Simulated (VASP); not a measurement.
Write the native input for VASP 6.6.1 that does the following.

```yaml
Task: single point
Functional: r2SCAN
Potentials_or_basis: VASP PAW PBE potentials, release 64 (Si, Mo_sv)
Cutoff: 520 eV
k_mesh: 7 × 7 × 7
Occupations: fermi-dirac, width 0.1 eV
Spin: no spin polarisation
Dipole_correction: no
Further_INCAR_settings: ALGO = Normal; EDIFF = 1e-06; NBANDS = 56
```

The system is SiMo3.

```xyz
8
Lattice="4.8841 0.0000 0.0000 0.0000 4.8841 0.0000 0.0000 0.0000 4.8841" Properties=species:S:1:pos:R:3 pbc="T T T"
Si    0.0000    0.0000    0.0000
Si    2.4421    2.4421    2.4421
Mo    1.2210    0.0000    2.4421
Mo    2.4421    3.6631    0.0000
Mo    3.6631    0.0000    2.4421
Mo    2.4421    1.2210    0.0000
Mo    0.0000    2.4421    3.6631
Mo    0.0000    2.4421    1.2210
```

The input as run:

POSCAR

```
SiMo3
1.0
    4.8841114417      0.0000000000      0.0000000000
    0.0000000000      4.8841114417      0.0000000000
    0.0000000000      0.0000000000      4.8841114417
Si Mo
2 6
Direct
    0.0000000000      0.0000000000      0.0000000000
    0.5000000000      0.5000000000      0.5000000000
    0.2500000000      0.0000000000      0.5000000000
    0.5000000000      0.7500000000      0.0000000000
    0.7500000000      0.0000000000      0.5000000000
    0.5000000000      0.2500000000      0.0000000000
    0.0000000000      0.5000000000      0.7500000000
    0.0000000000      0.5000000000      0.2500000000
```

INCAR.step1

```
SYSTEM = SiMo3
PREC = Accurate
ENCUT = 520
ISMEAR = -1
SIGMA = 0.1
LREAL = .FALSE.
LASPH = .TRUE.
NELM = 100
NBANDS = 56
GGA = PE
ALGO = Normal
EDIFF = 1E-4
LWAVE = .TRUE.
LCHARG = .FALSE.
```

INCAR.step2

```
SYSTEM = SiMo3
PREC = Accurate
ENCUT = 520
EDIFF = 1E-6
ISMEAR = -1
SIGMA = 0.1
LREAL = .FALSE.
LASPH = .TRUE.
NELM = 100
ALGO = Normal
ISIF = 2
LWAVE = .FALSE.
LCHARG = .TRUE.
METAGGA = R2SCAN
LMIXTAU = .TRUE.
LELF = .TRUE.
LVHAR = .TRUE.
NBANDS = 56
ISTART = 1
```

KPOINTS

```
Automatic mesh
0
G
  7 7 7
  0 0 0
```

Potentials or basis: VASP PAW PBE potentials, release 64 (Si, Mo_sv).

Launch:

```bash
$ cat potpaw_PBE.64/Si/POTCAR potpaw_PBE.64/Mo_sv/POTCAR > POTCAR
$ cp INCAR.step1 INCAR
$ mpirun -np 1 vasp_std > vasp.out
$ cp INCAR.step2 INCAR
$ mpirun -np 1 vasp_std > vasp.out
```

Results of the run:

The pressure is 0.9 GPa and the band gap on the k mesh is zero (bands 46 and 47 overlap by 2.16 eV).

Caveat: the PAW data sets were made with another functional, which shifts forces and pressure a little.

It took 3 min on 1 thread of Intel(R) Xeon(R) 6975P-C (Granite Rapids) (shared host), peak memory 0.27 GiB.
